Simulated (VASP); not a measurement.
# Dy3GaS2 (P6/mmm) in VASP: further runs

The runs below take Dy3GaS2 through single point, with PBE.

Everything below comes from runs of VASP 6.6.1. Logs are shortened: lines on timing, memory, paths and dates and some standing lists are left out, and cuts for length are marked.

## Step 1: The cell of the first run

It takes space group P6/mmm (No. 191, hexagonal). Conventional cell: a = 5.354 Å, b = 5.354 Å, c = 5.445 Å, α = 90.00°, β = 90.00°, γ = 120.00°. Dy (site symmetry -6m2) has 2 S at 2.72 Å and 3 Dy at 3.09 Å and 3 Ga at 3.09 Å within 3.6 Å. Dy (site symmetry 6/mmm) has 2 Ga at 2.72 Å and 6 S at 3.09 Å within 3.6 Å. Within 3.6 Å of Ga (site symmetry 6/mmm) lie 8 Dy at 2.72 to 3.09 Å. Within 3.6 Å of S (site symmetry -6m2) lie 5 Dy at 2.72 to 3.09 Å and 3 S at 3.09 Å.

The cell was built from a structure type or drawn by symmetry, and may not be a known phase.

## Step 2: Single point, PBE

File INCAR:

```
SYSTEM = Dy3GaS2
PREC = Accurate
ENCUT = 500
EDIFF = 1E-6
ISMEAR = 0
SIGMA = 0.2
LREAL = .False.
LASPH = .True.
NELM = 200
ALGO = Normal
ISIF = 2
LWAVE = .False.
LCHARG = .False.
GGA = PE
NBANDS = 35
GGA_COMPAT = .False.
LMAXMIX = 6
```

File KPOINTS:

```
regular mesh
0
Gamma
  4 4 2
  0 0 0
```

File POSCAR:

```
Dy3GaS2
1.0
    5.3537547614     -0.0000000033      0.0000000000
   -2.6768773779      4.6364876306      0.0000000000
    0.0000000000      0.0000000000      5.4452221589
Dy Ga S
3 1 2
Direct
    0.3333333333      0.6666666667      0.0000000000
    0.6666666667      0.3333333333      0.0000000000
    0.0000000000      0.0000000000      0.5000000000
    0.0000000000      0.0000000000      0.0000000000
    0.3333333333      0.6666666667      0.5000000000
    0.6666666667      0.3333333333      0.5000000000
```

Potentials or basis: VASP PAW PBE potentials, release 64 (Dy_3, Ga_d, S), 4f in core.

On the command line:

```bash
$ cat potpaw_PBE.64/Dy_3/POTCAR potpaw_PBE.64/Ga_d/POTCAR potpaw_PBE.64/S/POTCAR > POTCAR
$ mpirun -np 1 vasp_std > vasp.out
```

OUTCAR:

```text
SYSTEM = Dy3GaS2
   PREC = Accurate
   ENCUT = 500
   EDIFF = 1E-6
   ISMEAR = 0
   LREAL = .False.
   LASPH = .True.
   NELM = 200
   ISIF = 2
   GGA = PE

 ion  position               nearest neighbor table
   1  0.333  0.667  0.000-   5 2.72   5 2.72   2 3.09   2 3.09   4 3.09   4 3.09   4 3.09   2 3.09

   2  0.667  0.333  0.000-   6 2.72   6 2.72   1 3.09   1 3.09   4 3.09   4 3.09   4 3.09   1 3.09

   3  0.000  0.000  0.500-   4 2.72   4 2.72   6 3.09   5 3.09   5 3.09   6 3.09   6 3.09   5 3.09

   4  0.000  0.000  0.000-   3 2.72   3 2.72   1 3.09   2 3.09   1 3.09   2 3.09   2 3.09   1 3.09

   5  0.333  0.667  0.500-   1 2.72   1 2.72   3 3.09   3 3.09   3 3.09
   6  0.667  0.333  0.500-   2 2.72   2 2.72   3 3.09   3 3.09   3 3.09

  LATTYP: Found a hexagonal cell.
 ALAT       =     5.3537547614
 C/A-ratio  =     1.0170847193

  Lattice vectors:

 A1 = (   5.3537547614,  -0.0000000033,   0.0000000000)
 A2 = (  -2.6768773779,   4.6364876306,   0.0000000000)
 A3 = (   0.0000000000,   0.0000000000,   5.4452221589)

Analysis of symmetry for initial positions (statically):
=====================================================================
 Subroutine PRICEL returns:
 Original cell was already a primitive cell.

 Routine SETGRP: Setting up the symmetry group for a
 hexagonal supercell.

 Subroutine GETGRP returns: Found 24 space group operations
 (whereof 24 operations were pure point group operations)
 out of a pool of 24 trial point group operations.

The static configuration has the point symmetry D_6h.

Analysis of symmetry for dynamics (positions and initial velocities):
=====================================================================
 Subroutine PRICEL returns:
 Original cell was already a primitive cell.

 Routine SETGRP: Setting up the symmetry group for a
 hexagonal supercell.

 Subroutine GETGRP returns: Found 24 space group operations
 (whereof 24 operations were pure point group operations)
 out of a pool of 24 trial point group operations.

The dynamic configuration has the point symmetry D_6h.

 Subroutine INISYM returns: Found 24 space group operations
 (whereof 24 operations are pure point group operations),
 and found     1 'primitive' translations

----------------------------------------------------------------------------------------

                                     Primitive cell

  volume of cell :     135.1647

  direct lattice vectors                    reciprocal lattice vectors
     5.353754761 -0.000000003  0.000000000     0.186784798  0.107840253  0.000000000
    -2.676877378  4.636487631  0.000000000     0.000000000  0.215680506  0.000000000
     0.000000000  0.000000000  5.445222159     0.000000000  0.000000000  0.183647236

  length of vectors
     5.353754761  5.353754761  5.445222159     0.215680506  0.215680506  0.183647236

  position of ions in fractional coordinates (direct lattice)
     0.333333333  0.666666667  0.000000000
     0.666666667  0.333333333  0.000000000
     0.000000000  0.000000000  0.500000000
     0.000000000  0.000000000  0.000000000
     0.333333333  0.666666667  0.500000000
     0.666666667  0.333333333  0.500000000

  ion indices of the primitive-cell ions
   primitive index   ion index
                 1           1
                 2           2
                 3           3
                 4           4
                 5           5
                 6           6

----------------------------------------------------------------------------------------

 KPOINTS: regular mesh

Automatic generation of k-mesh.
 Grid dimensions read from file:
 generate k-points for:    4    4    2

 Generating k-lattice:

  Cartesian coordinates                     Fractional coordinates (reciprocal lattice)
     0.046696199  0.026960063  0.000000000     0.250000000  0.000000000  0.000000000
     0.000000000  0.053920127  0.000000000     0.000000000  0.250000000  0.000000000
     0.000000000  0.000000000  0.091823618     0.000000000  0.000000000  0.500000000

  Length of vectors
     0.053920127  0.053920127  0.091823618

  Shift w.r.t. Gamma in fractional coordinates (k-lattice)
     0.000000000  0.000000000  0.000000000

 Subroutine IBZKPT returns following result:
 ===========================================

 Found      8 irreducible k-points:

 Following reciprocal coordinates:
            Coordinates               Weight
  0.000000  0.000000  0.000000      1.000000
  0.250000 -0.000000  0.000000      6.000000
  0.500000 -0.000000  0.000000      3.000000
  0.250000  0.250000  0.000000      6.000000
  0.000000  0.000000  0.500000      1.000000
  0.250000 -0.000000  0.500000      6.000000
  0.500000 -0.000000  0.500000      3.000000
  0.250000  0.250000  0.500000      6.000000
   k-points           NKPTS =      8   k-points in BZ     NKDIM =      8   number of bands    NBANDS=     35
   number of dos      NEDOS =    301   number of ions     NIONS =      6
   total plane-waves  NPLWV =  64000
[... 53 lines left out ...]

 number of electron      52.0000000 magnetization

 Free energy of the ion-electron system (eV)
  ---------------------------------------------------
  ext. energy  EPLUGINS =         0.00000000
  ---------------------------------------------------
  free energy    TOTEN  =       -30.49802896 eV

  energy without entropy =      -30.41087428  energy(sigma->0) =      -30.45445162

 E-fermi :   4.4663     XC(G=0): -10.4868

 val. band max:        4.4084560452   @ k =   0.5000  -0.0000   0.0000
 cond. band min:       4.5194510665   @ k =   0.5000  -0.0000   0.5000
 fundamental gap:      0.1109950214
 Fermi energy:         4.4662964954

 k-point     1 :       0.0000    0.0000    0.0000
  band No.  band energies     occupation
      1     -19.3336      2.00000
      2     -19.3336      2.00000
      3     -18.8546      2.00000
      4     -18.6162      2.00000
      5     -18.5781      2.00000
      6     -18.5781      2.00000
[... 27 lines left out ...]
     34       7.7668      0.00000
     35       8.6556      0.00000

 k-point     2 :       0.2500   -0.0000    0.0000
  band No.  band energies     occupation
      1     -19.3714      2.00000
      2     -19.2617      2.00000
      3     -18.8201      2.00000
      4     -18.6475      2.00000
      5     -18.6447      2.00000
      6     -18.5624      2.00000
[... 27 lines left out ...]
     34       8.2801      0.00000
     35       8.9647      0.00000

 k-point     3 :       0.5000   -0.0000    0.0000
  band No.  band energies     occupation
      1     -19.4056      2.00000
      2     -19.1650      2.00000
      3     -18.7633      2.00000
      4     -18.7543      2.00000
      5     -18.6951      2.00000
      6     -18.5697      2.00000
[... 27 lines left out ...]
     34       8.3869      0.00000
     35       8.5795      0.00000

 k-point     4 :       0.2500    0.2500    0.0000
  band No.  band energies     occupation
      1     -19.4280      2.00000
      2     -19.1079      2.00000
      3     -18.8112      2.00000
      4     -18.7664      2.00000
      5     -18.6900      2.00000
      6     -18.5717      2.00000
[... 27 lines left out ...]
     34       8.3005      0.00000
     35       8.3965      0.00000

 k-point     5 :       0.0000    0.0000    0.5000
  band No.  band energies     occupation
      1     -19.3330      2.00000
      2     -19.3330      2.00000
      3     -18.8642      2.00000
      4     -18.6362      2.00000
      5     -18.6040      2.00000
      6     -18.5632      2.00000
[... 27 lines left out ...]
     34       8.3758      0.00000
     35       8.8850      0.00000

 k-point     6 :       0.2500   -0.0000    0.5000
  band No.  band energies     occupation
      1     -19.3694      2.00000
      2     -19.2613      2.00000
      3     -18.8449      2.00000
      4     -18.6730      2.00000
      5     -18.6665      2.00000
      6     -18.5749      2.00000
[... 27 lines left out ...]
     34       9.2684      0.00000
     35       9.3122      0.00000

 k-point     7 :       0.5000   -0.0000    0.5000
  band No.  band energies     occupation
      1     -19.4026      2.00000
      2     -19.1729      2.00000
      3     -18.8111      2.00000
      4     -18.7513      2.00000
      5     -18.7128      2.00000
      6     -18.5932      2.00000
[... 27 lines left out ...]
     34       8.2404      0.00000
     35       9.3415      0.00000

 k-point     8 :       0.2500    0.2500    0.5000
  band No.  band energies     occupation
      1     -19.4311      2.00000
      2     -19.1043      2.00000
      3     -18.8141      2.00000
      4     -18.8057      2.00000
      5     -18.7203      2.00000
      6     -18.5923      2.00000
[... 27 lines left out ...]
     34       8.6557      0.00000
     35       8.8984      0.00000

------------------------ aborting loop because EDIFF is reached ----------------------------------------

  FORCE on cell =-STRESS in cart. coord.  units (eV):
  Direction    XX          YY          ZZ          XY          YZ          ZX
  --------------------------------------------------------------------------------------
  -------------------------------------------------------------------------------------
  Total        0.2503015      0.2503015      0.2157922     -0.0000000      0.0000000      0.0000000
  in kB        2.9669538      2.9669538      2.5578978     -0.0000000      0.0000000      0.0000000
  external PRESSURE =       2.8306018 kB  Pullay stress =       0.0000000 kB

 VOLUME and BASIS-vectors are now :
 -----------------------------------------------------------------------------
  energy-cutoff  :      500.00
  volume of cell :      135.16
      direct lattice vectors                 reciprocal lattice vectors
     5.353754761 -0.000000003  0.000000000     0.186784798  0.107840253  0.000000000
    -2.676877378  4.636487631  0.000000000     0.000000000  0.215680506  0.000000000
     0.000000000  0.000000000  5.445222159     0.000000000  0.000000000  0.183647236

 POSITION                                       TOTAL-FORCE (eV/Angst)
 -----------------------------------------------------------------------------------
      0.00000      3.09099      0.00000        -0.000000      0.000000      0.000000
      2.67688      1.54550      0.00000         0.000000     -0.000000     -0.000000
      0.00000      0.00000      2.72261        -0.000000     -0.000000      0.000000
      0.00000      0.00000      0.00000        -0.000000     -0.000000      0.000000
      0.00000      3.09099      2.72261        -0.000000      0.000000      0.000000
      2.67688      1.54550      2.72261         0.000000     -0.000000      0.000000
 -----------------------------------------------------------------------------------
    total drift:                                0.000000     -0.000000     -0.000000

  FREE ENERGIE OF THE ION-ELECTRON SYSTEM (eV)
  ---------------------------------------------------
  free  energy   TOTEN  =       -30.4980289587 eV

  energy  without entropy=      -30.4108742837  energy(sigma->0) =      -30.45445162
```

Wall time 35 s (1 thread of Intel Xeon Platinum 8488C (Sapphire Rapids), shared host); peak memory 0.25 GiB.

What came out:

- Free energy: -30.4980 eV
- Pressure: 0.3 GPa
- Band gap on the k mesh: zero (bands 26 and 27 overlap by 0.77 eV)

Levels at points of the mesh, in eV from the Fermi level:
| k point | band 23 | band 24 | band 25 | band 26 | band 27 | band 28 | band 29 | band 30 |
| --- | --- | --- | --- | --- | --- | --- | --- | --- |
| (0.00, 0.00, 0.00) | -1.30 | -0.11 | -0.11 | 0.63 | 0.63 | 1.22 | 1.22 | 1.28 |
| (0.50, 0.00, 0.00) | -0.94 | -0.76 | -0.65 | -0.46 | -0.14 | -0.06 | 2.20 | 2.46 |
| (0.00, 0.00, 0.50) | -1.65 | -1.28 | -1.28 | -1.28 | 1.83 | 1.83 | 2.18 | 2.50 |
| (0.50, 0.00, 0.50) | -1.37 | -1.21 | -1.12 | -0.91 | 0.05 | 1.19 | 2.13 | 2.85 |

Caveat: the k points lie up to 0.58 Å⁻¹ apart, too coarse for converged energies and pressures of a metal; spin-orbit coupling is left out, which moves the levels of the heavy elements; the 4f electrons are frozen in the core, so they carry no moment and show no levels; the run has no spin polarisation.

## Step 3: Single point, PBE

This run uses another cell than the first one, of 25.45 Å³/atom.

File INCAR:

```
ALGO = Normal ; EDIFF = 1E-6
ENCUT = 500 ; GGA = PE
GGA_COMPAT = F ; ISIF = 2
ISMEAR = 0 ; LASPH = T
LCHARG = F ; LMAXMIX = 6
LREAL = F ; LWAVE = F
NBANDS = 35 ; NELM = 200
PREC = Accurate ; SIGMA = 0.2
```

File KPOINTS:

```
k-points
0
Gamma
  3 3 4
```

File POSCAR:

```
Dy3GaS2
1.0
    6.9807148144     -0.0000000032      0.0000000000
   -3.4903574044      6.0454763675      0.0000000000
    0.0000000000      0.0000000000      3.6185098096
Dy Ga S
3 1 2
Direct
    0.5000000000      0.0000000000      0.5000000000
    0.0000000000      0.5000000000      0.5000000000
    0.5000000000      0.5000000000      0.5000000000
    0.0000000000      0.0000000000      0.0000000000
    0.6666666667      0.3333333333      0.0000000000
    0.3333333333      0.6666666667      0.0000000000
```

Potentials or basis: VASP PAW PBE potentials, release 64 (Dy_3, Ga_d, S), 4f in core.

On the command line:

```bash
$ cat potpaw_PBE.64/Dy_3/POTCAR potpaw_PBE.64/Ga_d/POTCAR potpaw_PBE.64/S/POTCAR > POTCAR
$ mpirun -np 1 vasp_std > vasp.out
```

Run time: 51 s. Hardware: 1 thread of Intel Xeon Platinum 8488C (Sapphire Rapids), shared host; peak memory 0.28 GiB.

Results (log left out):

```yaml
Free_energy: -30.7649 eV
Pressure: 0.8 GPa
Band_gap_on_the_k_mesh: zero (bands 26 and 27 overlap by 1.14 eV)
```

Stress tensor (GPa, compression positive):
```
1.03 0.00 0.00
0.00 1.03 0.00
0.00 0.00 0.19
```

Levels at points of the mesh, in eV from the Fermi level:
| k point | band 24 | band 25 | band 26 | band 27 | band 28 | band 29 | band 30 | band 31 |
| --- | --- | --- | --- | --- | --- | --- | --- | --- |
| (0.00, 0.00, 0.00) | -1.86 | -0.54 | -0.54 | -0.05 | -0.05 | 0.94 | 1.62 | 1.62 |
| (0.00, 0.00, 0.50) | -2.05 | -0.63 | -0.63 | -0.44 | -0.44 | 2.25 | 3.10 | 3.10 |

Caveat: the k points lie up to 0.43 Å⁻¹ apart, too coarse for converged energies and pressures of a metal; spin-orbit coupling is left out, which moves the levels of the heavy elements; the 4f electrons are frozen in the core, so they carry no moment and show no levels; the run has no spin polarisation.

## Step 4: Single point, PBE

This run uses another cell than the first one, of 39.41 Å³/atom.

File INCAR:

```
SYSTEM = Dy3GaS2
PREC = Accurate
ENCUT = 500
EDIFF = 1E-6
ISMEAR = 0
SIGMA = 0.2
LREAL = .False.
LASPH = .True.
NELM = 200
ALGO = Normal
ISIF = 2
LWAVE = .False.
LCHARG = .False.
GGA = PE
NBANDS = 35
GGA_COMPAT = .False.
LMAXMIX = 6
```

File KPOINTS:

```
regular mesh
0
Gamma
  4 4 3
  0 0 0
```

File POSCAR:

```
Dy3GaS2
1.0
    6.1715900810      0.0000000000      0.0000000000
   -3.0857950405      5.3447537919      0.0000000000
    0.0000000000      0.0000000000      7.1678799793
Dy Ga S
3 1 2
Direct
    0.5000000000      0.0000000000      0.5000000000
    0.0000000000      0.5000000000      0.5000000000
    0.5000000000      0.5000000000      0.5000000000
    0.0000000000      0.0000000000      0.5000000000
    0.0000000000      0.0000000000      0.8251157682
    0.0000000000      0.0000000000      0.1748842318
```

On the command line:

```bash
$ cat potpaw_PBE.64/Dy_3/POTCAR potpaw_PBE.64/Ga_d/POTCAR potpaw_PBE.64/S/POTCAR > POTCAR
$ mpirun -np 1 vasp_std > vasp.out
```

Wall time 61 s (1 thread of Intel Xeon Platinum 8488C (Sapphire Rapids), shared host); peak memory 0.37 GiB.

Results (log left out):

```yaml
Free_energy: -22.0596 eV
Pressure: 0.1 GPa
Largest_force: 0.051 eV/Å
Band_gap_on_the_k_mesh: zero (bands 26 and 27 overlap by 1.02 eV)
```

Forces on the atoms (eV/Å):
```
Dy   0.000  0.000  0.000
Dy   0.000  0.000  0.000
Dy   0.000  0.000  0.000
Ga   0.000  0.000  0.000
S    0.000  0.000 -0.051
S    0.000  0.000  0.051
```

Levels at points of the mesh, in eV from the Fermi level:
| k point | band 22 | band 23 | band 24 | band 25 | band 26 | band 27 | band 28 | band 29 | band 30 | band 31 |
| --- | --- | --- | --- | --- | --- | --- | --- | --- | --- | --- |
| (0.00, 0.00, 0.00) | -1.83 | -1.53 | -1.26 | -0.79 | -0.76 | -0.76 | 0.23 | 1.16 | 1.16 | 1.74 |
| (0.50, 0.00, 0.00) | -1.50 | -1.47 | -1.04 | -0.82 | -0.16 | -0.10 | 0.23 | 0.91 | 1.28 | 1.64 |

Caveat: spin-orbit coupling is left out, which moves the levels of the heavy elements; the 4f electrons are frozen in the core, so they carry no moment and show no levels; the run has no spin polarisation. Spin polarisation is off, so any magnetic state and its effect on volume and gap are missing.

## Step 5: The runs side by side

| cell | k mesh | gap on the mesh (eV) | pressure (GPa) |
| --- | --- | --- | --- |
| a = 5.354, b = 5.354, c = 5.445 Å, angles 90.0, 90.0, 120.0°, 6 atoms, atomic positions A | 4 × 4 × 2 | none | 0.3 |
| a = 6.981, b = 6.981, c = 3.619 Å, angles 90.0, 90.0, 120.0°, 6 atoms, atomic positions B | 3 × 3 × 4 | none | 0.8 |
| a = 6.172, b = 6.172, c = 7.168 Å, angles 90.0, 90.0, 120.0°, 6 atoms, atomic positions C | 4 × 4 × 3 | none | 0.1 |

Alike in all rows: task single point; level PBE; potentials or basis VASP PAW PBE potentials, release 64 (Dy_3, Ga_d, S), 4f in core; no spin polarisation; cutoff (eV) 500; smearing gaussian 0.2 eV.

Caveats: some runs use coarse meshes; spin-orbit coupling is left out, which moves the levels of the heavy elements; the 4f electrons are frozen in the core, so they carry no moment and show no levels; the run has no spin polarisation.

Total energies depend on the potentials used, so only differences within one code and one set of settings carry meaning.
